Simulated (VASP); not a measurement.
Write the native input for VASP 6.6.1 that does the following.

```
Task                   : relaxation of cell and atoms
Functional             : PBEsol
Potentials or basis    : VASP PAW PBE potentials, release 64 (Mg)
Cutoff                 : 600 eV
k mesh                 : 7 × 7 × 4
Occupations            : methfessel-paxton, width 0.1 eV
Spin                   : no spin polarisation
Dipole correction      : no
Further INCAR settings : ALGO = Normal; EDIFF = 1e-07; IBRION = 2; EDIFFG = -0.03; NSW = 80; ISIF = 3
```

The structure of Mg lies in POSCAR:

```
Mg
1.0
    3.2093000000      0.0000000000      0.0000000000
   -1.6046500000      2.7793353284      0.0000000000
    0.0000000000      0.0000000000      5.2103000000
Mg
2
Direct
    0.3333333333      0.6666666667      0.2500000000
    0.6666666667      0.3333333333      0.7500000000
```

The input as run:

INCAR

```
PREC = Accurate ; ENCUT = 600
EDIFF = 1E-7 ; ISMEAR = 1
SIGMA = 0.1 ; LREAL = F
LASPH = T ; NELM = 120
ALGO = Normal ; ISIF = 3
LWAVE = F ; LCHARG = F
GGA = PS ; IBRION = 2
NSW = 80 ; EDIFFG = -0.03
GGA_COMPAT = F ; NELMIN = 4
```

KPOINTS

```
Automatic mesh
0
Gamma
  7 7 4
```

Potentials or basis: VASP PAW PBE potentials, release 64 (Mg).

Run with:

```console
$ cat potpaw_PBE.64/Mg/POTCAR > POTCAR
$ mpirun -np 1 vasp_std > vasp.out
```

Results of the run:

```yaml
Relaxed_volume: 22.66 Å³/atom
Relaxed_cell: a = 3.127 Å, b = 3.127 Å, c = 5.351 Å, α = 90.00°, β = 90.00°, γ = 120.00°
Space_group_after_relaxing_to_0.1_Å: P6_3/mmc (No. 194)
Energy_gained_by_relaxing: 8.1 meV/atom
Ionic_steps: 10
Pressure_after_relaxing: 0.0 GPa
Band_gap_on_the_k_mesh: zero (bands 2 and 3 overlap by 2.42 eV)
```

Caveat: the PAW data sets were made with another functional, which shifts forces and pressure a little.

Run time: 98 s on 1 thread of Intel Xeon 8481C, on a shared host, peak memory 0.18 GiB.
